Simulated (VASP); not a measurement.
Mo12S, 13 atoms in the cell. The cell holds a slab with vacuum, 13 atoms: a = 5.474 Å, b = 5.474 Å, c = 19.808 Å, α = 90.00°, β = 90.00°, γ = 109.47°. 

| Item | Value |
| --- | --- |
| Program | VASP 6.6.1 |
| Task | single point |
| Functional | PBE |
| Potentials or basis | VASP PAW PBE potentials, release 64 (Mo_sv, S) |
| Cutoff | 520 eV |
| k mesh | 5 × 5 × 1 |
| Occupations | gaussian, width 0.1 eV |
| Spin | no spin polarisation |
| Dipole correction | yes |
| Further INCAR settings | ALGO = Normal; EDIFF = 1e-06; NBANDS = 99 |

Potentials or basis: VASP PAW PBE potentials, release 64 (Mo_sv, S).

Run with:

```bash
$ cat potpaw_PBE.64/Mo_sv/POTCAR potpaw_PBE.64/S/POTCAR > POTCAR
$ mpirun -np 1 vasp_std > vasp.out
```

Hardware: 1 thread of Intel Xeon 8259CL, on a shared host.

**Question.** Estimate the wall time of this run.

**Answer.** Wall time 77 min on 1 thread of Intel Xeon 8259CL, on a shared host, peak memory 0.86 GiB. Counts: scf iterations 34, k points 13.
